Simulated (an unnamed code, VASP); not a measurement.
## Si3N4: VASP beside the unnamed code

The input INCAR:

```
ALGO = Normal ; EDIFF = 1E-6
ENCUT = 600 ; GGA = PE
GGA_COMPAT = F ; ISIF = 2
ISMEAR = 0 ; LASPH = T
LCHARG = F ; LREAL = F
LWAVE = F ; NBANDS = 84
NELM = 120 ; PREC = Accurate
SIGMA = 0.01
```

Contents of KPOINTS:

```
k-points
0
Gamma
  1 1 1
```

Contents of POSCAR:

```
Si3N4
1.0
    7.6639217127      0.0000000000      0.0000000000
   -3.8319608564      6.6371508959      0.0000000000
    0.0000000000      0.0000000000      5.8525451452
Si N
12 16
Direct
    0.2310829733      0.8249730151      0.3750000000
    0.4061099583      0.2310829733      0.1250000000
    0.8249730151      0.5938900417      0.1250000000
    0.1750269849      0.4061099583      0.3750000000
    0.5938900417      0.7689170267      0.3750000000
    0.7689170267      0.1750269849      0.1250000000
    0.2310829733      0.8249730151      0.8750000000
    0.4061099583      0.2310829733      0.6250000000
    0.8249730151      0.5938900417      0.6250000000
    0.1750269849      0.4061099583      0.8750000000
    0.5938900417      0.7689170267      0.8750000000
    0.7689170267      0.1750269849      0.6250000000
    0.3333333333      0.6666666667      0.3750000000
    0.6666666667      0.3333333333      0.1250000000
    0.9691646980      0.6699922986      0.3750000000
    0.2991723994      0.9691646980      0.1250000000
    0.6699922986      0.7008276006      0.1250000000
    0.3300077014      0.2991723994      0.3750000000
    0.0308353020      0.3300077014      0.1250000000
    0.7008276006      0.0308353020      0.3750000000
    0.3333333333      0.6666666667      0.8750000000
    0.6666666667      0.3333333333      0.6250000000
    0.9691646980      0.6699922986      0.8750000000
    0.2991723994      0.9691646980      0.6250000000
    0.6699922986      0.7008276006      0.6250000000
    0.3300077014      0.2991723994      0.8750000000
    0.0308353020      0.3300077014      0.6250000000
    0.7008276006      0.0308353020      0.8750000000
```

Input for the unnamed code:

```yaml
crystal:
  lattice:
    - [7.6639217127, 0.0, 0.0]
    - [-3.8319608564, 6.6371508959, 0.0]
    - [0.0, 0.0, 5.8525451452]
  atoms:
    - { symbol: Si, position: [0.2310829733, 0.8249730151, 0.375] }
    - { symbol: Si, position: [0.4061099583, 0.2310829733, 0.125] }
    - { symbol: Si, position: [0.8249730151, 0.5938900417, 0.125] }
    - { symbol: Si, position: [0.1750269849, 0.4061099583, 0.375] }
    - { symbol: Si, position: [0.5938900417, 0.7689170267, 0.375] }
    - { symbol: Si, position: [0.7689170267, 0.1750269849, 0.125] }
    - { symbol: "N", position: [0.3333333333, 0.6666666667, 0.375] }
    - { symbol: "N", position: [0.6666666667, 0.3333333333, 0.125] }
    - { symbol: "N", position: [0.969164698, 0.6699922986, 0.375] }
    - { symbol: "N", position: [0.2991723994, 0.969164698, 0.125] }
    - { symbol: "N", position: [0.6699922986, 0.7008276006, 0.125] }
    - { symbol: "N", position: [0.3300077014, 0.2991723994, 0.375] }
    - { symbol: "N", position: [0.030835302, 0.3300077014, 0.125] }
    - { symbol: "N", position: [0.7008276006, 0.030835302, 0.375] }
    - { symbol: Si, position: [0.2310829733, 0.8249730151, 0.875] }
    - { symbol: Si, position: [0.4061099583, 0.2310829733, 0.625] }
    - { symbol: Si, position: [0.8249730151, 0.5938900417, 0.625] }
    - { symbol: Si, position: [0.1750269849, 0.4061099583, 0.875] }
    - { symbol: Si, position: [0.5938900417, 0.7689170267, 0.875] }
    - { symbol: Si, position: [0.7689170267, 0.1750269849, 0.625] }
    - { symbol: "N", position: [0.3333333333, 0.6666666667, 0.875] }
    - { symbol: "N", position: [0.6666666667, 0.3333333333, 0.625] }
    - { symbol: "N", position: [0.969164698, 0.6699922986, 0.875] }
    - { symbol: "N", position: [0.2991723994, 0.969164698, 0.625] }
    - { symbol: "N", position: [0.6699922986, 0.7008276006, 0.625] }
    - { symbol: "N", position: [0.3300077014, 0.2991723994, 0.875] }
    - { symbol: "N", position: [0.030835302, 0.3300077014, 0.625] }
    - { symbol: "N", position: [0.7008276006, 0.030835302, 0.875] }
basis:
  ecutwfc: 420
  xc_grid: 2
hamiltonian:
  xc: pbe
kpoints:
  mp_grid: { grid: [1, 1, 1] }
scf:
  occupations: { method: fixed }
  max_iter: 120
output:
  forces: true
```

Alike in both runs: task single point; functional PBE; k mesh 1 × 1 × 1; no spin polarisation.

|  | VASP | unnamed code |
| --- | --- | --- |
| version | VASP 6.6.1 | unnamed code |
| potentials or method | VASP PAW PBE potentials, release 64 (Si, N) | plane-wave PAW DFT |
| plane-wave cutoff (eV) | 600 | 420 |
| occupations | gaussian, width 0.01 eV | fixed |
| valence electrons in the cell | 128 | 128 |

The unnamed code gave:

```
rms of the force components (eV/Å) : 0.208
```

What did VASP give for the same quantities?

rms of the force components (eV/Å): 0.209.

The k mesh is coarse, so the values compare programs but aren't converged.

Run times:

- unnamed code: 1.3 s of wall time on 1 NVIDIA H100 GPU, with 2 threads of an AMD EPYC 7R13 (Zen 3).

Each time is that of a single run on a shared host, so it is rough. A run may also have computed things that aren't shown. The unnamed code was a development build.
